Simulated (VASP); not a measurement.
# Pt (Fm-3m) in VASP: notebook

Pt is run at these levels: r2SCAN; tasks: single point, relaxation of volume and atoms at fixed shape.

All numbers are computed with VASP 6.6.1; they aren't measurements. Logs are shortened: lines on timing, memory, paths and dates and some standing lists are left out, and cuts for length are marked.

## 1. The cell of the first run

It takes space group Fm-3m (No. 225, cubic). Conventional cell: a = 3.941 Å, b = 3.941 Å, c = 3.941 Å, α = 90.00°, β = 90.00°, γ = 90.00°. Within 3.7 Å of Pt (site symmetry m-3m) lie 12 Pt at 2.79 Å.

## 2. Single point, r2SCAN

POSCAR reads:

```
Pt
1.0
    0.0000000000      1.9704864030      1.9704864030
    1.9704864030      0.0000000000      1.9704864030
    1.9704864030      1.9704864030      0.0000000000
Pt
1
Direct
    0.0000000000      0.0000000000      0.0000000000
```

INCAR.step1 reads:

```
SYSTEM = Pt
ALGO = Normal ; EDIFF = 1E-4
ENCUT = 520 ; GGA = PE
ISMEAR = -1 ; LASPH = .True.
LCHARG = .False. ; LREAL = .False.
LWAVE = .True. ; NBANDS = 11
NELM = 60 ; PREC = Accurate
SIGMA = 0.05
```

INCAR.step2 reads:

```
SYSTEM = Pt
ALGO = Normal ; EDIFF = 1E-6
ENCUT = 520 ; ISIF = 2
ISMEAR = -1 ; ISTART = 1
LASPH = .True. ; LCHARG = .True.
LELF = .True. ; LMIXTAU = .True.
LREAL = .False. ; LVHAR = .True.
LWAVE = .False. ; METAGGA = R2SCAN
NBANDS = 11 ; NELM = 60
PREC = Accurate ; SIGMA = 0.05
```

KPOINTS reads:

```
k-points
0
Gamma
  10 10 10
  0 0 0
```

Potentials or basis: VASP PAW PBE potentials, release 64 (Pt).

The run is started by

```bash
$ cat potpaw_PBE.64/Pt/POTCAR > POTCAR
$ cp INCAR.step1 INCAR
$ mpirun -np 1 vasp_std > vasp.out
$ cp INCAR.step2 INCAR
$ mpirun -np 1 vasp_std > vasp.out
```

OUTCAR:

```text
SYSTEM = Pt
   EDIFF = 1E-6
   ENCUT = 520
   ISIF = 2
   ISMEAR = -1
   ISTART = 1
   LASPH = .True.
   LREAL = .False.
   METAGGA = R2SCAN
   NELM = 60
   PREC = Accurate

 ion  position               nearest neighbor table
   1  0.000  0.000  0.000-

  LATTYP: Found a face centered cubic cell.
 ALAT       =     3.9409728060

  Lattice vectors:

 A1 = (   0.0000000000,   1.9704864030,   1.9704864030)
 A2 = (   1.9704864030,   0.0000000000,   1.9704864030)
 A3 = (   1.9704864030,   1.9704864030,   0.0000000000)

Analysis of symmetry for initial positions (statically):
=====================================================================
 Subroutine PRICEL returns:
 Original cell was already a primitive cell.

 Routine SETGRP: Setting up the symmetry group for a
 face centered cubic supercell.

 Subroutine GETGRP returns: Found 48 space group operations
 (whereof 48 operations were pure point group operations)
 out of a pool of 48 trial point group operations.

The static configuration has the point symmetry O_h .

Analysis of symmetry for dynamics (positions and initial velocities):
=====================================================================
 Subroutine PRICEL returns:
 Original cell was already a primitive cell.

 Routine SETGRP: Setting up the symmetry group for a
 face centered cubic supercell.

 Subroutine GETGRP returns: Found 48 space group operations
 (whereof 48 operations were pure point group operations)
 out of a pool of 48 trial point group operations.

The dynamic configuration has the point symmetry O_h .

 Subroutine INISYM returns: Found 48 space group operations
 (whereof 48 operations are pure point group operations),
 and found     1 'primitive' translations

----------------------------------------------------------------------------------------

                                     Primitive cell

  volume of cell :      15.3021

  direct lattice vectors                    reciprocal lattice vectors
     0.000000000  1.970486403  1.970486403    -0.253744456  0.253744456  0.253744456
     1.970486403  0.000000000  1.970486403     0.253744456 -0.253744456  0.253744456
     1.970486403  1.970486403  0.000000000     0.253744456  0.253744456 -0.253744456

  length of vectors
     2.786688596  2.786688596  2.786688596     0.439498290  0.439498290  0.439498290

  position of ions in fractional coordinates (direct lattice)
     0.000000000  0.000000000  0.000000000

  ion indices of the primitive-cell ions
   primitive index   ion index
                 1           1

----------------------------------------------------------------------------------------

 KPOINTS: k-points

Automatic generation of k-mesh.
 Grid dimensions read from file:
 generate k-points for:   10   10   10

 Generating k-lattice:

  Cartesian coordinates                     Fractional coordinates (reciprocal lattice)
    -0.025374446  0.025374446  0.025374446     0.100000000  0.000000000  0.000000000
     0.025374446 -0.025374446  0.025374446     0.000000000  0.100000000  0.000000000
     0.025374446  0.025374446 -0.025374446     0.000000000  0.000000000  0.100000000

  Length of vectors
     0.043949829  0.043949829  0.043949829

  Shift w.r.t. Gamma in fractional coordinates (k-lattice)
     0.000000000  0.000000000  0.000000000

 Subroutine IBZKPT returns following result:
 ===========================================

 Found     47 irreducible k-points:

 Following reciprocal coordinates:
            Coordinates               Weight
  0.000000  0.000000  0.000000      1.000000
  0.100000  0.000000  0.000000      8.000000
  0.200000  0.000000  0.000000      8.000000
  0.300000  0.000000  0.000000      8.000000
  0.400000  0.000000  0.000000      8.000000
  0.500000  0.000000  0.000000      4.000000
[... 16 lines left out ...]
  0.300000  0.300000  0.000000      6.000000
  0.400000  0.300000  0.000000     24.000000
 [... further k-points ...]
   k-points           NKPTS =     47   k-points in BZ     NKDIM =     47   number of bands    NBANDS=     11
   number of dos      NEDOS =    301   number of ions     NIONS =      1
   total plane-waves  NPLWV =  13824
   dimension x,y,z NGX =    24 NGY =   24 NGZ =   24
   dimension x,y,z NGXF=    48 NGYF=   48 NGZF=   48
   ions per type =               1
   NGX,Y,Z   is equivalent  to a cutoff of  14.32, 14.32, 14.32 a.u.
   NGXF,Y,Z  is equivalent  to a cutoff of  28.64, 28.64, 28.64 a.u.
 SYSTEM =  Pt
   PREC   = accura    normal or accurate (medium, high low for compatibility)
   ISTART =      1    job   : 0-new  1-cont  2-samecut
   ICHARG =      0    charge: 1-file 2-atom 10-const
   ISPIN  =      1    spin polarized calculation?
   LNONCOLLINEAR =      F non collinear calculations
   LSORBIT =      F    spin-orbit coupling
   LASPH  =      T    aspherical Exc in radial PAW
   ENCUT  =  520.0 eV  38.22 Ry    6.18 a.u.   5.18  5.18  5.18*2*pi/ulx,y,z
   NELM   =     60;   NELMIN=  2; NELMDL=  0     # of ELM steps
   EDIFF  = 0.1E-05   stopping-criterion for ELM
   LREAL  =      F    real-space projection
   EDIFFG = 0.1E-04   stopping-criterion for IOM
   NSW    =      0    number of steps for IOM
   IBRION =     -1    ionic relax: 0-MD 1-quasi-New 2-CG
   NFREE  =      0    steps in history (QN), initial steepest desc. (CG)
   ISIF   =      2    stress and relaxation
   ISYM   =      2    0-nonsym 1-usesym 2-fastsym
   POTIM  = 0.5000    time-step for ionic-motion
   TEBEG  =    0.0;   TEEND  =   0.0 temperature during run
   PSTRESS=    0.0 pullay stress
   NELECT =      10.0000    total number of electrons
   NUPDOWN=      -1.0000    fix difference up-down
   EMIN   =  10.00;   EMAX   =-10.00  energy-range for DOS
   EFERMI =   0.00;   METHOD = LEGACY
   ISMEAR =    -1;   SIGMA  =   0.05  broadening in eV -4-tet -1-fermi 0-gaus
   EFERMI_NEDOS =   21; number of points for ismear=-14 and -15
   IALGO  =     38    algorithm
   IMIX   =      4    mixing-type and parameters
     AMIX     =   0.40;   BMIX     =  1.00
     AMIX_MAG =   1.60;   BMIX_MAG =  1.00
  volume/ion in A,a.u.               =      15.30       103.26
  Fermi-wavevector in a.u.,A,eV,Ry     =   1.420664  2.684666 27.460453  2.018286
  Thomas-Fermi vector in A             =   2.541555
   LORBIT       =      0    0 simple, 1 ext, 2 COOP (PROOUT), +10 PAW based schemes
   METAGGA = R2SCAN    functional components
   LHFCALC =     F    Hartree Fock is set to
   AEXX    =    0.0000 exact exchange contribution
   IVDW    =     0    specifies the selected vdW correction
   LEPSILON=     F    determine dielectric tensor
   LRPA    =     F    only Hartree local field effects (RPA)
 non-spin polarized calculation
  energy-cutoff  :      520.00
  volume of cell :       15.30
 maximum number of plane-waves:       424
 NGX is ok and might be reduce to    24

 number of electron      10.0000001 magnetization

 Free energy of the ion-electron system (eV)
  ---------------------------------------------------
  ext. energy  EPLUGINS =         0.00000000
  ---------------------------------------------------
  free energy    TOTEN  =       -51.48986495 eV

  energy without entropy =      -51.47808092  energy(sigma->0) =      -51.48397293

 E-fermi :  10.7488     XC(G=0): -14.5331

 val. band max:       10.6847906036   @ k =   0.4000   0.1000   0.0000
 cond. band min:      10.7622223233   @ k =   0.5000   0.0000   0.0000
 fundamental gap:      0.0774317197
 Fermi energy:        10.7488413700

 k-point     1 :       0.0000    0.0000    0.0000
  band No.  band energies     occupation
      1       0.4095      2.00000
      2       6.9143      2.00000
      3       6.9143      2.00000
      4       6.9143      2.00000
      5       9.0286      2.00000
      6       9.0286      2.00000
      7      26.2590      0.00000
      8      31.3436      0.00000
      9      31.3436      0.00000
     10      31.3436      0.00000
     11      37.1572      0.00000

 k-point     2 :       0.1000    0.0000    0.0000
  band No.  band energies     occupation
      1       0.8171      2.00000
      2       6.7466      2.00000
      3       7.0670      2.00000
      4       7.0670      2.00000
      5       8.9537      2.00000
      6       8.9537      2.00000
      7      26.8568      0.00000
      8      29.5519      0.00000
      9      31.9530      0.00000
     10      31.9530      0.00000
     11      38.5692      0.00000

 k-point     3 :       0.2000    0.0000    0.0000
  band No.  band energies     occupation
      1       1.8912      2.00000
      2       6.5025      2.00000
      3       7.2938      2.00000
      4       7.2938      2.00000
      5       8.9987      2.00000
      6       8.9987      2.00000
      7      26.4540      0.00000
      8      27.9721      0.00000
      9      33.5529      0.00000
     10      33.5529      0.00000
     11      35.8367      0.00000

 k-point     4 :       0.3000    0.0000    0.0000
  band No.  band energies     occupation
      1       2.9752      2.00000
      2       7.0055      2.00000
      3       7.1758      2.00000
      4       7.1758      2.00000
      5       9.6047      2.00000
      6       9.6047      2.00000
      7      22.8437      0.00000
      8      27.4965      0.00000
      9      33.8100      0.00000
     10      33.8100      0.00000
     11      36.0724      0.00000

 k-point     5 :       0.4000    0.0000    0.0000
  band No.  band energies     occupation
      1       3.3102      2.00000
      2       6.9264      2.00000
      3       6.9264      2.00000
      4       8.9207      2.00000
      5      10.4007      1.99811
      6      10.4008      1.99811
      7      18.9821      0.00000
      8      26.3365      0.00000
      9      31.5268      0.00000
     10      31.5268      0.00000
     11      38.9854      0.00000
[... 211 lines left out ...]
 k-point    21 :      -0.3000    0.2000    0.0000
  band No.  band energies     occupation
      1       4.5487      2.00000
      2       6.3238      2.00000
      3       6.7047      2.00000
      4       7.8426      2.00000
      5       9.3082      2.00000
      6      12.6350      0.00000
      7      20.8944      0.00000
      8      25.2982      0.00000
      9      28.9988      0.00000
     10      32.6197      0.00000
     11      35.1918      0.00000

 k-point    22 :      -0.2000    0.2000    0.0000
  band No.  band energies     occupation
      1       3.8739      2.00000
      2       5.9557      2.00000
      3       6.9496      2.00000
      4       8.0659      2.00000
      5       8.3381      2.00000
      6      11.1506      0.00065
      7      24.0815      0.00000
      8      26.6272      0.00000
      9      30.0903      0.00000
     10      32.5276      0.00000
     11      35.6754      0.00000

 k-point    23 :       0.3000    0.3000    0.0000
  band No.  band energies     occupation
      1       3.7888      2.00000
      2       4.8815      2.00000
      3       8.0242      2.00000
      4       9.2587      2.00000
      5       9.2587      2.00000
      6      10.0634      2.00000
      7      26.9117      0.00000
      8      26.9117      0.00000
      9      28.1456      0.00000
     10      30.7026      0.00000
     11      31.8913      0.00000

 k-point    24 :       0.4000    0.3000    0.0000
  band No.  band energies     occupation
      1       4.0920      2.00000
      2       4.6928      2.00000
      3       8.1268      2.00000
      4       9.4047      2.00000
      5      10.6463      1.77217
      6      11.0206      0.00868
      7      23.2620      0.00000
      8      25.6917      0.00000
      9      26.1327      0.00000
     10      31.5598      0.00000
     11      33.6968      0.00000

 [... further k-points ...]
[... 5 lines left out ...]
  --------------------------------------------------------------------------------------
  -------------------------------------------------------------------------------------
  Total        0.0657452      0.0657452      0.0657452      0.0000000      0.0000000      0.0000000
  in kB        6.8837393      6.8837393      6.8837393      0.0000000      0.0000000      0.0000000
  external PRESSURE =       6.8837393 kB  Pullay stress =       0.0000000 kB

 VOLUME and BASIS-vectors are now :
 -----------------------------------------------------------------------------
  energy-cutoff  :      520.00
  volume of cell :       15.30
      direct lattice vectors                 reciprocal lattice vectors
     0.000000000  1.970486403  1.970486403    -0.253744456  0.253744456  0.253744456
     1.970486403  0.000000000  1.970486403     0.253744456 -0.253744456  0.253744456
     1.970486403  1.970486403  0.000000000     0.253744456  0.253744456 -0.253744456

 POSITION                                       TOTAL-FORCE (eV/Angst)
 -----------------------------------------------------------------------------------
      0.00000      0.00000      0.00000         0.000000      0.000000      0.000000
 -----------------------------------------------------------------------------------
    total drift:                               -0.000000      0.000000     -0.000000

  FREE ENERGIE OF THE ION-ELECTRON SYSTEM (eV)
  ---------------------------------------------------
  free  energy   TOTEN  =       -51.4898649471 eV

  energy  without entropy=      -51.4780809193  energy(sigma->0) =      -51.48397293
```

Wall time 30 s (1 thread of Intel Xeon Platinum 8259CL at 2.50GHz (Skylake/Cascade Lake), shared host); peak memory 0.14 GiB.

Results:

```yaml
Free_energy: -51.4899 eV
Pressure: 0.7 GPa
Band_gap_on_the_k_mesh: zero (bands 5 and 6 overlap by 2.30 eV)
```

Caveat: the PAW data sets were made with another functional, which shifts forces and pressure a little; spin-orbit coupling is left out, which moves the levels of the heavy elements.

## 3. Relaxation of volume and atoms at fixed shape, r2SCAN

This run uses another cell than the first one, of 15.08 Å³/atom.

POSCAR reads:

```
Pt
1.0
    0.0000000000      1.9609000000      1.9609000000
    1.9609000000      0.0000000000      1.9609000000
    1.9609000000      1.9609000000      0.0000000000
Pt
1
Direct
    0.0000000000      0.0000000000      0.0000000000
```

INCAR.step1 reads:

```
SYSTEM = Pt
  PREC = Accurate
  ENCUT = 600
  ISMEAR = -1
  SIGMA = 0.05
  LREAL = .FALSE.
  LASPH = .TRUE.
  NELM = 80
  GGA = PE
  ALGO = Normal
  EDIFF = 1E-4
  LWAVE = .TRUE.
  LCHARG = .FALSE.
```

INCAR.step2 reads:

```
SYSTEM = Pt
  PREC = Accurate
  ENCUT = 600
  EDIFF = 1E-6
  ISMEAR = -1
  SIGMA = 0.05
  LREAL = .FALSE.
  LASPH = .TRUE.
  NELM = 80
  ALGO = Normal
  ISIF = 8
  LWAVE = .FALSE.
  LCHARG = .FALSE.
  METAGGA = R2SCAN
  LMIXTAU = .TRUE.
  IBRION = 2
  NSW = 60
  EDIFFG = -0.01
  ISTART = 1
```

KPOINTS reads:

```
regular mesh
0
G
  10 10 10
  0 0 0
```

Potentials or basis: VASP PAW PBE potentials, release 64 (Pt).

The run is started by

```bash
$ cat potpaw_PBE.64/Pt/POTCAR > POTCAR
$ cp INCAR.step1 INCAR
$ mpirun -np 1 vasp_std > vasp.out
$ cp INCAR.step2 INCAR
$ mpirun -np 1 vasp_std > vasp.out
```

It took 70 s on 1 thread of Intel Xeon Platinum 8259CL at 2.50GHz (Skylake/Cascade Lake), shared host; peak memory 0.16 GiB.

It converged, with:

| Property | Result |
| --- | --- |
| Free energy | -51.4890 eV |
| Relaxed volume | 15.35 Å³/atom |
| Relaxed cell | a = 2.789 Å, b = 2.789 Å, c = 2.789 Å, α = 60.00°, β = 60.00°, γ = 60.00° |
| Space group after relaxing (to 0.1 Å) | Fm-3m (No. 225) |
| Energy gained by relaxing | 4.0 meV/atom |
| Ionic steps | 3 |
| Pressure after relaxing | -0.1 GPa |
| Band gap on the k mesh | zero (bands 5 and 6 overlap by 2.29 eV) |

Step by step:
```tsv
step	energy change (eV)	largest force (eV/Å)	pressure (GPa)	volume (Å³)
1	0.0000	0.0000	4.97	15.08
2	0.0263	0.0000	-11.70	16.12
3	-0.0040	0.0000	-0.07	15.35
```

Final structure:
```yaml
crystal:
  lattice:
    - [0.00000, 1.97243, 1.97243]
    - [1.97243, 0.00000, 1.97243]
    - [1.97243, 1.97243, 0.00000]
  atoms:
    - { symbol: Pt, position: [0.00000, 0.00000, 0.00000] }
```

Levels at points of the mesh, in eV from the Fermi level:
```tsv
k point	band 1	band 2	band 3	band 4	band 5	band 6	band 7	band 8	band 9
(0.00, 0.00, 0.00)	-10.31	-3.82	-3.82	-3.82	-1.71	-1.71	15.52	20.59	20.59
(0.50, 0.00, 0.00)	-7.40	-3.91	-3.91	-0.24	0.01	0.01	6.01	15.16	19.82
(0.50, 0.50, 0.00)	-7.11	-6.69	-0.07	0.49	0.49	1.97	9.14	11.95	11.95
```

Caveat: the PAW data sets were made with another functional, which shifts forces and pressure a little; spin-orbit coupling is left out, which moves the levels of the heavy elements.

The gap in the log of VASP goes by the Fermi energy; the results here count the filled bands.